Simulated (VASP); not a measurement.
# Br in VASP: further runs

Br is run at these levels: PBE+D4; tasks: single point, relaxation of cell and atoms.

Program: VASP 6.6.1. These are calculated values, not measurements. Logs are shortened: lines on timing, memory, paths and dates and some standing lists are left out, and cuts for length are marked.

**1. The cell of the first run**

Symmetry: Fmmm, No. 69, orthorhombic system. The conventional cell has a = 3.581 Å, b = 3.600 Å, c = 4.562 Å, α = 90.00°, β = 90.00°, γ = 90.00°. Within 3.4 Å of Br (site symmetry mmm) lie 12 Br at 2.54 to 2.91 Å.

**2. Single point, PBE+D4**

INCAR

```
SYSTEM = Br
ALGO = Normal
EDIFF = 1E-6
ENCUT = 520
GGA = PE
ISIF = 2
ISMEAR = 0
IVDW = 13
LASPH = .True.
LCHARG = .False.
LREAL = .False.
LWAVE = .False.
NBANDS = 22
NELM = 100
PREC = Accurate
SIGMA = 0.1
```

KPOINTS

```
k-points
0
Gamma
  14 14 6
  0 0 0
```

POSCAR

```
Br
1.0
    2.2811040592     -1.7904204170      0.0000000000
    2.2811040592      1.7904204170      0.0000000000
    0.0000000000      0.0000000000      7.2008358383
Br
4
Direct
    0.2499996290      0.7500003710      0.6250003398
    0.7500003710      0.2499996290      0.3749996602
    0.2500003710      0.7499996290      0.1250003398
    0.7499996290      0.2500003710      0.8749996602
```

Potentials or basis: VASP PAW PBE potentials, release 64 (Br).

Launch:

```console
$ cat potpaw_PBE.64/Br/POTCAR > POTCAR
$ mpirun -np 1 vasp_std > vasp.out
```

OUTCAR:

```text
SYSTEM = Br
   EDIFF = 1E-6
   ENCUT = 520
   GGA = PE
   ISIF = 2
   ISMEAR = 0
   IVDW = 13
   LASPH = .True.
   LREAL = .False.
   NELM = 100
   PREC = Accurate

 ion  position               nearest neighbor table
   1  0.250  0.750  0.625-   4 2.54   4 2.54   2 2.54   2 2.54
   2  0.750  0.250  0.375-   3 2.54   3 2.54   1 2.54   1 2.54
   3  0.250  0.750  0.125-   2 2.54   2 2.54   4 2.54   4 2.54
   4  0.750  0.250  0.875-   1 2.54   1 2.54   3 2.54   3 2.54

  LATTYP: Found a base centered orthorhombic cell.
 ALAT       =     3.5808408340
 B/A-ratio  =     1.2740605712
 C/A-ratio  =     2.0109343509

  Lattice vectors:

 A1 = (  -2.2811040592,  -1.7904204170,   0.0000000000)
 A2 = (   2.2811040592,  -1.7904204170,   0.0000000000)
 A3 = (   0.0000000000,   0.0000000000,   7.2008358383)

Analysis of symmetry for initial positions (statically):
=====================================================================
 Subroutine PRICEL returns following result:

  LATTYP: Found a face centered orthorhombic cell.
 ALAT       =     3.5808448195
 B/A-ratio  =     1.0054660564
 C/A-ratio  =     1.2740586805

  Lattice vectors:

 A1 = (  -2.2811023666,   0.0000013285,   1.8002040659)
 A2 = (  -2.2811040592,  -1.7904204170,   0.0000000000)
 A3 = (   0.0000000000,  -1.7904230740,   1.8002138533)

   4 primitive cells build up your supercell.

 Routine SETGRP: Setting up the symmetry group for a
 base centered orthorhombic supercell.

 Subroutine GETGRP returns: Found  8 space group operations
 (whereof  4 operations were pure point group operations)
 out of a pool of  8 trial point group operations.

The static configuration has the point symmetry C_2h.
 The point group associated with its full space group is D_2h.

Analysis of symmetry for dynamics (positions and initial velocities):
=====================================================================
 Subroutine PRICEL returns following result:

  LATTYP: Found a face centered orthorhombic cell.
 ALAT       =     3.5808448195
 B/A-ratio  =     1.0054660564
 C/A-ratio  =     1.2740586805

  Lattice vectors:

 A1 = (  -2.2811023666,   0.0000013285,   1.8002040659)
 A2 = (  -2.2811040592,  -1.7904204170,   0.0000000000)
 A3 = (   0.0000000000,  -1.7904230740,   1.8002138533)

   4 primitive cells build up your supercell.

 Routine SETGRP: Setting up the symmetry group for a
 base centered orthorhombic supercell.

 Subroutine GETGRP returns: Found  8 space group operations
 (whereof  4 operations were pure point group operations)
 out of a pool of  8 trial point group operations.

The dynamic configuration has the point symmetry C_2h.
 The point group associated with its full space group is D_2h.

 Subroutine INISYM returns: Found  8 space group operations
 (whereof  4 operations are pure point group operations),
 and found     4 'primitive' translations

----------------------------------------------------------------------------------------

                                     Primitive cell

  volume of cell :      14.7046

  direct lattice vectors                    reciprocal lattice vectors
    -2.281102367  0.000001328  1.800204066    -0.219192538  0.279264570  0.277745741
    -2.281104059 -1.790420417  0.000000000    -0.219191834 -0.279264363 -0.277745535
     0.000000000 -1.790423074  1.800213853     0.219191346 -0.279263052  0.277745329

  length of vectors
     2.905884149  2.899834650  2.538973159     0.450751334  0.450750737  0.450749560

  position of ions in fractional coordinates (direct lattice)
     0.000001484  0.999999258  0.499998516

  ion indices of the primitive-cell ions
   primitive index   ion index
                 1           1

----------------------------------------------------------------------------------------

 KPOINTS: k-points

Automatic generation of k-mesh.
 Grid dimensions read from file:
 generate k-points for:   14   14    6

 Generating k-lattice:

  Cartesian coordinates                     Fractional coordinates (reciprocal lattice)
     0.015656579 -0.019947430  0.000000000     0.071428571  0.000000000  0.000000000
     0.015656579  0.019947430  0.000000000     0.000000000  0.071428571  0.000000000
     0.000000000  0.000000000  0.023145461     0.000000000  0.000000000  0.166666667

  Length of vectors
     0.025358005  0.025358005  0.023145461

  Shift w.r.t. Gamma in fractional coordinates (k-lattice)
     0.000000000  0.000000000  0.000000000

 Subroutine IBZKPT returns following result:
 ===========================================

 Found    228 irreducible k-points:

 Following reciprocal coordinates:
            Coordinates               Weight
  0.000000  0.000000  0.000000      1.000000
  0.071429 -0.000000  0.000000      4.000000
  0.142857 -0.000000  0.000000      4.000000
  0.214286 -0.000000  0.000000      4.000000
  0.285714 -0.000000  0.000000      4.000000
  0.357143 -0.000000  0.000000      4.000000
[... 16 lines left out ...]
  0.214286  0.142857  0.000000      4.000000
  0.285714  0.142857  0.000000      4.000000
 [... further k-points ...]
   k-points           NKPTS =    228   k-points in BZ     NKDIM =    228   number of bands    NBANDS=     22
   number of dos      NEDOS =    301   number of ions     NIONS =      4
   total plane-waves  NPLWV =  31104
   dimension x,y,z NGX =    24 NGY =   24 NGZ =   54
   dimension x,y,z NGXF=    48 NGYF=   48 NGZF=  108
   ions per type =               4
   NGX,Y,Z   is equivalent  to a cutoff of  13.76, 13.76, 12.47 a.u.
   NGXF,Y,Z  is equivalent  to a cutoff of  27.52, 27.52, 24.93 a.u.
 SYSTEM =  Br
   PREC   = accura    normal or accurate (medium, high low for compatibility)
   ISTART =      0    job   : 0-new  1-cont  2-samecut
   ICHARG =      2    charge: 1-file 2-atom 10-const
   ISPIN  =      1    spin polarized calculation?
   LNONCOLLINEAR =      F non collinear calculations
   LSORBIT =      F    spin-orbit coupling
   LASPH  =      T    aspherical Exc in radial PAW
   ENCUT  =  520.0 eV  38.22 Ry    6.18 a.u.   5.39  5.39 13.39*2*pi/ulx,y,z
   NELM   =    100;   NELMIN=  2; NELMDL= -5     # of ELM steps
   EDIFF  = 0.1E-05   stopping-criterion for ELM
   LREAL  =      F    real-space projection
   EDIFFG = 0.1E-04   stopping-criterion for IOM
   NSW    =      0    number of steps for IOM
   IBRION =     -1    ionic relax: 0-MD 1-quasi-New 2-CG
   NFREE  =      0    steps in history (QN), initial steepest desc. (CG)
   ISIF   =      2    stress and relaxation
   ISYM   =      2    0-nonsym 1-usesym 2-fastsym
   POTIM  = 0.5000    time-step for ionic-motion
   TEBEG  =    0.0;   TEEND  =   0.0 temperature during run
   PSTRESS=    0.0 pullay stress
   NELECT =      28.0000    total number of electrons
   NUPDOWN=      -1.0000    fix difference up-down
   EMIN   =  10.00;   EMAX   =-10.00  energy-range for DOS
   EFERMI =   0.00;   METHOD = LEGACY
   ISMEAR =     0;   SIGMA  =   0.10  broadening in eV -4-tet -1-fermi 0-gaus
   EFERMI_NEDOS =   21; number of points for ismear=-14 and -15
   IALGO  =     38    algorithm
   IMIX   =      4    mixing-type and parameters
     AMIX     =   0.40;   BMIX     =  1.00
     AMIX_MAG =   1.60;   BMIX_MAG =  1.00
  volume/ion in A,a.u.               =      14.70        99.23
  Fermi-wavevector in a.u.,A,eV,Ry     =   1.278272  2.415583 22.231627  1.633978
  Thomas-Fermi vector in A             =   2.410824
   LORBIT       =      0    0 simple, 1 ext, 2 COOP (PROOUT), +10 PAW based schemes
   GGA     = PE    functional components
   LHFCALC =     F    Hartree Fock is set to
   AEXX    =    0.0000 exact exchange contribution
   IVDW    =    13    specifies the selected vdW correction
   LEPSILON=     F    determine dielectric tensor
   LRPA    =     F    only Hartree local field effects (RPA)
 non-spin polarized calculation
 Gauss-broadening in eV      SIGMA  =   0.10
  energy-cutoff  :      520.00
  volume of cell :       58.82
 maximum number of plane-waves:      1605
 NGX is ok and might be reduce to    24

 number of electron      28.0000002 magnetization

 Free energy of the ion-electron system (eV)
  ---------------------------------------------------
  ext. energy  EPLUGINS =         0.00000000
  ---------------------------------------------------
  free energy    TOTEN  =         1.80072172 eV

  energy without entropy =        1.81107283  energy(sigma->0) =        1.80589727

 E-fermi :  10.0052     XC(G=0): -12.1984

 val. band max:       10.0046101173   @ k =   0.3571   0.1429   0.0000
 cond. band min:      10.0101135010   @ k =   0.4286   0.1429   0.1667
 fundamental gap:      0.0055033837
 Fermi energy:        10.0052064944

 k-point     1 :       0.0000    0.0000    0.0000
  band No.  band energies     occupation
      1     -11.3258      2.00000
      2      -8.8009      2.00000
      3      -8.8008      2.00000
      4      -3.6180      2.00000
      5       1.2132      2.00000
      6       4.7948      2.00000
[... 14 lines left out ...]
     21      19.2886      0.00000
     22      19.2887      0.00000

 k-point     2 :       0.0714   -0.0000    0.0000
  band No.  band energies     occupation
      1     -11.2421      2.00000
      2      -8.7284      2.00000
      3      -8.7283      2.00000
      4      -3.6624      2.00000
      5       1.3012      2.00000
      6       4.6380      2.00000
[... 14 lines left out ...]
     21      19.5200      0.00000
     22      19.5200      0.00000

 k-point     3 :       0.1429   -0.0000    0.0000
  band No.  band energies     occupation
      1     -10.9921      2.00000
      2      -8.5151      2.00000
      3      -8.5149      2.00000
      4      -3.8227      2.00000
      5       1.5644      2.00000
      6       4.1767      2.00000
[... 14 lines left out ...]
     21      20.3794      0.00000
     22      20.3795      0.00000
[... 476 lines left out ...]
 k-point    23 :       0.2143    0.1429    0.0000
  band No.  band energies     occupation
      1     -10.5258      2.00000
      2      -8.0912      2.00000
      3      -8.0910      2.00000
      4      -3.6540      2.00000
      5       2.0002      2.00000
      6       3.3747      2.00000
[... 14 lines left out ...]
     21      19.1565      0.00000
     22      20.2255      0.00000

 k-point    24 :       0.2857    0.1429    0.0000
  band No.  band energies     occupation
      1     -10.0543      2.00000
      2      -7.7056      2.00000
      3      -7.7054      2.00000
      4      -4.0149      2.00000
      5       2.4785      2.00000
      6       2.9615      2.00000
[... 14 lines left out ...]
     21      19.7322      0.00000
     22      20.3424      0.00000

 [... further k-points ...]

------------------------ aborting loop because EDIFF is reached ----------------------------------------

  DFT-D4 for vdW energy calculation

  Edisp (eV):   -2.07887

  FORCE on cell =-STRESS in cart. coord.  units (eV):
  Direction    XX          YY          ZZ          XY          YZ          ZX
  --------------------------------------------------------------------------------------
  -------------------------------------------------------------------------------------
  Total      26.47607    26.48628    26.47021     0.00000    -0.00000     0.00000
  in kB     721.19232   721.47032   721.03270     0.00000    -0.00000     0.00000
  external pressure =      721.23 kB  Pullay stress =        0.00 kB

 VOLUME and BASIS-vectors are now :
 -----------------------------------------------------------------------------
  energy-cutoff  :      520.00
  volume of cell :       58.82
      direct lattice vectors                 reciprocal lattice vectors
     2.281104059 -1.790420417  0.000000000     0.219192105 -0.279264018  0.000000000
     2.281104059  1.790420417  0.000000000     0.219192105  0.279264018  0.000000000
     0.000000000  0.000000000  7.200835838     0.000000000  0.000000000  0.138872767

 POSITION                                       TOTAL-FORCE (eV/Angst)
 -----------------------------------------------------------------------------------
      2.28110      0.89521      4.50052         0.000000      0.000000      0.000000
      2.28110     -0.89521      2.70031         0.000000      0.000000      0.000000
      2.28110      0.89521      0.90011         0.000000     -0.000000      0.000000
      2.28110     -0.89521      6.30073         0.000000     -0.000000      0.000000
 -----------------------------------------------------------------------------------
    total drift:                                0.000000      0.006623      0.001963

  FREE ENERGIE OF THE ION-ELECTRON SYSTEM (eV)
  ---------------------------------------------------
  free  energy   TOTEN  =        -0.2781489474 eV

  energy  without entropy=       -0.2677978330  energy(sigma->0) =       -0.27297339
```

Wall time 73 s (1 thread of Intel Xeon 6975P-C (Granite Rapids), shared host); peak memory 0.33 GiB.

Results:

```yaml
Free_energy: -0.2781 eV
Pressure: 72.1 GPa
Band_gap_on_the_k_mesh: zero (bands 14 and 15 overlap by 3.40 eV)
Dispersion_energy_per_atom: -0.520 eV
```

Caveat: the cell stands under pressure.

**3. Relaxation of cell and atoms, PBE+D4, target pressure 72 GPa, at which the enthalpy is minimised**

INCAR

```
SYSTEM = Br
PREC = Accurate
ENCUT = 600
EDIFF = 1E-6
ISMEAR = 0
SIGMA = 0.1
LREAL = .FALSE.
LASPH = .TRUE.
NELM = 100
ALGO = Normal
ISIF = 3
LWAVE = .FALSE.
LCHARG = .FALSE.
GGA = PE
IVDW = 13
IBRION = 2
NSW = 100
EDIFFG = -0.002
PSTRESS = 720.0
```

KPOINTS

```
regular mesh
0
G
  14 14 6
  0 0 0
```

POSCAR

```
Br
1.0
    2.3013332617     -1.8053971314      0.0000000000
    2.3013332617      1.8053971314      0.0000000000
    0.0000000000      0.0000000000      7.0920472291
Br
4
Direct
    0.2499834293      0.7500165707      0.6250057566
    0.7500165707      0.2499834293      0.3749942434
    0.2500165707      0.7499834293      0.1250057566
    0.7499834293      0.2500165707      0.8749942434
```

Potentials or basis: VASP PAW PBE potentials, release 64 (Br).

Launch:

```console
$ cat potpaw_PBE.64/Br/POTCAR > POTCAR
$ mpirun -np 1 vasp_std > vasp.out
```

Run time: 14 min. Hardware: 1 thread of Intel Xeon 6975P-C (Granite Rapids), shared host; peak memory 0.38 GiB.

It converged, with:

| Property | Result |
| --- | --- |
| Free energy | -0.2901 eV |
| Relaxed volume | 14.71 Å³/atom |
| Relaxed cell | a = 2.901 Å, b = 2.901 Å, c = 7.199 Å, α = 90.00°, β = 90.00°, γ = 76.25° |
| Space group after relaxing (to 0.1 Å) | I4/mmm (No. 139) |
| Energy change on relaxing (the run minimises the enthalpy) | +9.1 meV/atom |
| Ionic steps | 40 |
| Pressure after relaxing | 72.0 GPa |
| Band gap on the k mesh | zero (bands 14 and 15 overlap by 3.39 eV) |
| Dispersion energy per atom | -0.520 eV |

The path:
```
step  energy change (eV)  largest force (eV/Å)  pressure (GPa)  volume (Å³)
   1              0.0000                0.0016           72.23        58.93
   2             -0.0828                0.0014           71.20        59.12
   3             -0.0806                0.0013           71.20        59.11
   4             -0.0752                0.0019           71.26        59.10
   5             -0.0585                0.0036           71.36        59.06
   6             -0.0231                0.0070           71.57        58.98
   7             -0.0098                0.0082           71.65        58.95
   8             -0.0125                0.0079           71.63        58.95
   9              0.0250                0.0030           72.06        58.87
  10              0.0220                0.0035           72.07        58.88
  11              0.0188                0.0039           72.00        58.88
  12              0.0200                0.0037           72.00        58.88
  13              0.0210                0.0035           72.01        58.88
  14              0.0219                0.0012           72.02        58.88
  15              0.0247                0.0058           71.99        58.87
  16              0.0305                0.0197           71.95        58.86
  17              0.0285                0.0151           71.97        58.86
  18              0.0379                0.0016           72.04        58.84
  19              0.0366                0.0010           72.05        58.84
  20              0.0356                0.0027           72.04        58.85
  21              0.0273                0.0031           71.92        58.86
  22              0.0317                0.0001           71.97        58.85
  23              0.0324                0.0005           71.98        58.85
  24              0.0333                0.0030           71.98        58.85
  25              0.0349                0.0094           72.00        58.85
  26              0.0339                0.0053           72.01        58.85
  27              0.0336                0.0041           72.00        58.85
  28              0.0335                0.0038           71.99        58.85
  29              0.0358                0.0006           71.99        58.85
  30              0.0421                0.0078           72.07        58.83
  31              0.0375                0.0016           72.04        58.84
  32              0.0368                0.0006           72.03        58.84
  33              0.0362                0.0003           72.02        58.84
  34              0.0334                0.0025           72.01        58.85
  35              0.0334                0.0024           71.98        58.85
  36              0.0362                0.0000           71.98        58.84
  37              0.0397                0.0029           72.02        58.84
  38              0.0373                0.0008           72.05        58.84
  39              0.0364                0.0000           72.03        58.84
  40              0.0363                0.0001           72.01        58.84
```

Final structure:
```
CELL_PARAMETERS angstrom
2.28214 -1.79094 0.00000
2.28214 1.79094 0.00000
0.00000 0.00000 7.19865
ATOMIC_POSITIONS crystal
Br 0.25000 0.75000 0.62500
Br 0.75000 0.25000 0.37500
Br 0.25000 0.75000 0.12500
Br 0.75000 0.25000 0.87500
```

Levels at points of the mesh, in eV from the Fermi level:
| k point | band 10 | band 11 | band 12 | band 13 | band 14 | band 15 | band 16 | band 17 | band 18 |
| --- | --- | --- | --- | --- | --- | --- | --- | --- | --- |
| (0.00, 0.00, 0.00) | -2.55 | -2.06 | -0.48 | -0.48 | 1.14 | 2.65 | 2.67 | 2.86 | 4.69 |
| (0.50, 0.00, 0.00) | -4.64 | -1.72 | -1.72 | -1.48 | -1.48 | 3.01 | 3.01 | 6.05 | 6.05 |
| (0.50, 0.50, 0.00) | -5.96 | -5.28 | -4.76 | -4.76 | -2.15 | -0.22 | -0.18 | 2.80 | 4.61 |
| (0.00, 0.00, 0.50) | -1.61 | 0.45 | 0.45 | 0.68 | 0.68 | 0.79 | 0.79 | 4.54 | 4.54 |
| (0.50, 0.00, 0.50) | -2.24 | -2.24 | -2.24 | 0.50 | 0.50 | 0.50 | 0.50 | 7.40 | 7.40 |
| (0.50, 0.50, 0.50) | -5.65 | -4.52 | -4.52 | -2.77 | -2.77 | -2.25 | -2.25 | 5.67 | 5.67 |

Caveat: the cell is relaxed towards a set pressure, so the run minimises the enthalpy, not the energy.
